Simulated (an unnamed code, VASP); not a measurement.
Hf2N in VASP and in the unnamed code

The input INCAR:

```
  ALGO = Normal
  EDIFF = 1E-6
  ENCUT = 520
  ISIF = 2
  ISMEAR = 0
  LASPH = T
  LCHARG = T
  LELF = T
  LREAL = F
  LVHAR = T
  LWAVE = F
  NBANDS = 34
  NELM = 100
  PREC = Accurate
  SIGMA = 0.15
```

File KPOINTS:

```
k-points
0
Gamma
  8 8 12
```

POSCAR

```
Hf2N
1.0
    5.6198096911      0.0000000000      0.0000000000
    0.0000000000      5.2521585898      0.0000000000
    0.0000000000      0.0000000000      3.2005839592
Hf N
4 2
Direct
    0.2816036895      0.3092031779      0.0000000000
    0.7183963105      0.6907968221      0.0000000000
    0.7816036895      0.1907968221      0.5000000000
    0.2183963105      0.8092031779      0.5000000000
    0.0000000000      0.0000000000      0.0000000000
    0.5000000000      0.5000000000      0.5000000000
```

Input for the unnamed code:

```yaml
crystal:
  lattice:
    - [5.6198096911, 0.0, 0.0]
    - [0.0, 5.2521585898, 0.0]
    - [0.0, 0.0, 3.2005839592]
  atoms:
    - { symbol: Hf, position: [0.2816036895, 0.3092031779, 0.0] }
    - { symbol: Hf, position: [0.7183963105, 0.6907968221, 0.0] }
    - { symbol: Hf, position: [0.7816036895, 0.1907968221, 0.5] }
    - { symbol: Hf, position: [0.2183963105, 0.8092031779, 0.5] }
    - { symbol: "N", position: [0.0, 0.0, 0.0] }
    - { symbol: "N", position: [0.5, 0.5, 0.5] }
basis:
  ecutwfc: 520.0
kpoints:
  mp_grid: { grid: [8, 8, 12] }
hamiltonian:
  xc: lda
  pseudopotentials: { kind: paw, paw: { folder: soft_1 } }
scf:
  occupations: { method: gaussian, width: 0.15 }
output:
  forces: true
  stress: true
  eigenvalues: true
```

Change from the starting cell: mode 4 frozen in at -0.102 Å, normal strain along x +0.0700.

Alike in both runs: task single point; functional LDA; k mesh 8 × 8 × 12; occupations gaussian, width 0.15 eV; no spin polarisation.

|  | VASP | unnamed code |
| --- | --- | --- |
| version | VASP 6.6.1 | unnamed code |
| potentials or method | VASP PAW LDA potentials, release 64 (Hf_pv, N), cutoff 520 eV | scalar-relativistic, plane waves, PAW |
| valence electrons in the cell | 50 | 114 |

```csv
,VASP,unnamed code,unnamed code less VASP
gap on the k mesh at the Fermi level (eV),none,none,-
pressure (GPa),-12.7,-12.3,+0.35
"traceless stress, the component that is largest in VASP (GPa)",-10.16,-10.13,+0.025
rms of the force components (eV/Å),0.188,0.184,-0.0040
```

LDA's correlation is that of Perdew and Zunger in VASP and of Perdew and Wang (1992) in the unnamed code. Atom by atom the forces differ by 0.004 eV/Å (rms over components). A gap of «none» marks a metal or a gap that the smearing closes. VASP's potentials hold 50 valence electrons a cell and the unnamed code's 114, so a difference there can come from the potentials and not from the codes.

Neither program's run includes spin-orbit coupling.

Run times:

|  | VASP | unnamed code |
| --- | --- | --- |
| wall time | not given | 51 s |
| run on | 1 core | 4 threads |
| processor | Intel Xeon 6975P-C (Granite Rapids) | Arm Neoverse N1 |
| launch command | `mpirun -np 1 vasp_std > vasp.out` | `dft run input.yaml --threads 4 --pin off --max-ram 8192MiB --backend cpu --events-out ev --progress --plain --runs-dir out` |

Each time is that of a single run on a shared host, so it is rough. A run may also have computed things that aren't shown. The unnamed code was a development build.
